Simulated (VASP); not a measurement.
Write the native input for VASP 6.6.1 that does the following.

```yaml
Task: single point
Functional: PBE
Dispersion: D3(BJ)
Potentials_or_basis: VASP PAW PBE potentials, release 64 (Pb_d)
Cutoff: 400 eV
k_mesh: 12 × 12 × 1
Occupations: methfessel-paxton, width 0.1 eV
Spin: no spin polarisation
Dipole_correction: yes
Further_INCAR_settings: ALGO = Normal; EDIFF = 1e-06; NBANDS = 28; NELMDL = -8
```

The structure of Pb lies in POSCAR:

```
Pb
1.0
    3.5708955074      0.0000000000      0.0000000000
   -1.7854477537      3.0924862237      0.0000000000
    0.0000000000      0.0000000000     24.0261925756
Pb
3
Direct
    0.0000000000      0.0000000000      0.2913487011
    0.6666666667      0.3333333333      0.4024690198
    0.3333333333      0.6666666667      0.5195631251
```

One way to write it, as run:

INCAR

```
SYSTEM = Pb
  PREC = Accurate
  ENCUT = 400
  EDIFF = 1E-6
  ISMEAR = 1
  SIGMA = 0.1
  LREAL = .False.
  LASPH = .True.
  NELM = 120
  ALGO = Normal
  ISIF = 2
  LWAVE = .False.
  LCHARG = .False.
  LDIPOL = .True.
  IDIPOL = 3
  DIPOL = 0.5 0.5 0.404
  GGA = PE
  IVDW = 12
  NBANDS = 28
  GGA_COMPAT = .False.
  NELMDL = -8
```

KPOINTS

```
Automatic mesh
0
Gamma
  12 12 1
  0 0 0
```

Potentials or basis: VASP PAW PBE potentials, release 64 (Pb_d).

Command:

```bash
$ cat potpaw_PBE.64/Pb_d/POTCAR > POTCAR
$ mpirun -np 1 vasp_std > vasp.out
```

Results of the run:

```
Largest force              : 0.197 eV/Å
Band gap on the k mesh     : zero (bands 21 and 22 overlap by 3.52 eV)
Dispersion energy per atom : -0.284 eV
```

Caveat: spin-orbit coupling is left out, which moves the levels of the heavy elements.

Run time: 110 s on 1 thread of Intel(R) Xeon(R) Processor (Emerald Rapids), with other jobs on the host, peak memory 0.3 GiB.
